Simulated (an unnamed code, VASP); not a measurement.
**One calculation of NbIn4P3, two programs**

```
Nb In P
1.0
     1.92077    1.10896   13.86178
    -1.92077    1.10896   13.86178
     0.00000   -2.21792   13.86178
Nb In P
1 4 3
Cartesian
  0.0000 0.0000 0.0000
  0.0000 0.0000 8.4907
  0.0000 0.0000 33.0947
  0.0000 0.0000 38.4804
  0.0000 0.0000 3.1050
  0.0000 0.0000 26.3538
  0.0000 0.0000 15.2316
  0.0000 0.0000 20.7927
```

Change from the starting cell: the structure that the rattled cell fell into.

Alike in both runs: task single point; functional PBE; k mesh 6 × 6 × 6; occupations gaussian, width 0.1 eV; no spin polarisation.

|  | VASP | unnamed code |
| --- | --- | --- |
| version | VASP 6.6.1 | unnamed code |
| potentials or method | VASP PAW PBE potentials, release 64 (Nb_sv, In_d, P) | scalar-relativistic, plane waves, PAW |
| plane-wave cutoff (eV) | 520 | 420 |
| valence electrons in the cell | 80 | 80 |

|  | VASP | unnamed code | unnamed code less VASP |
| --- | --- | --- | --- |
| gap on the k mesh at the Fermi level (eV) | none | none | - |
| pressure (GPa) | -0.2 | -0.1 | +0.08 |
| traceless stress, the component that is largest in VASP (GPa) | -0.18 | -0.19 | -0.007 |
| rms of the force components (eV/Å) | 0.014 | 0.011 | -0.0032 |

Atom by atom the forces differ by 0.005 eV/Å (rms over components). A gap of «none» marks a metal or a gap that the smearing closes.

Cost of the runs:

|  | VASP | unnamed code |
| --- | --- | --- |
| wall time | not given | 4.7 s |
| run on | 1 core | 1 thread |
| processor | Intel Xeon 6975P-C (Granite Rapids) | AMD EPYC 9R45 (Zen 5) |
| launch command | `mpirun -np 1 vasp_std > vasp.out` | `dft run input.yaml --threads 1 --pin off --max-ram 2560MiB --backend cpu --events-out ev --progress --plain --runs-dir out` |

Each time is that of a single run on a shared host, so it is rough. A run may also have computed things that aren't shown. The unnamed code was a development build. These times show the scale of the cost.
